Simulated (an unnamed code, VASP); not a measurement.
# Pb in VASP and in the unnamed code

```
Pb
1.0
     0.00000    3.39252    3.39252
     3.39252    0.00000    3.39252
     3.39252    3.39252    0.00000
Pb
2
Direct
  0.25000 0.25000 0.25000
  0.00000 0.00000 0.00000
```

Alike in both runs: task single point; functional PBE0; k mesh 4 × 4 × 4; occupations fermi-dirac, width 0.05 eV; no spin polarisation.

|  | VASP | unnamed code |
| --- | --- | --- |
| version | VASP 6.6.1 | unnamed code |
| potentials or method | VASP PAW PBE potentials, release 64 (Pb_d) | unnamed-code PAW |
| plane-wave cutoff (eV) | 450 | 420 |
| valence electrons in the cell | 28 | 28 |

The unnamed code gave:

| Quantity | Value |
| --- | --- |
| gap on the k mesh at the Fermi level (eV) | none |
| pressure (GPa) | 2.8 |

Q: What did VASP give for the same quantities?

A: gap on the k mesh at the Fermi level (eV): none; pressure (GPa): 2.7.

A gap of «none» marks a metal or a gap that the smearing closes. The functional is the same, so the differences come from potentials, cutoffs and numerics.

The k mesh is coarse, so the values compare programs but aren't converged. Spin-orbit coupling is off throughout.

Run times:

|  | VASP | unnamed code |
| --- | --- | --- |
| wall time | not given | 22 s |
| run on | 8 cores (one MPI rank each) | 2 threads |
| processor | Intel Xeon Platinum 8259CL (Skylake/Cascade Lake) | AMD EPYC 7R13 (Zen 3) |
| GPUs | none | 1 NVIDIA H100 GPU |
| launch command | `mpirun -np 8 vasp_std > vasp.out` | not recorded |

Each time is that of a single run on a shared host, so it is rough. A run may also have computed things that aren't shown. The unnamed code was a development build. These times show the scale of the cost.
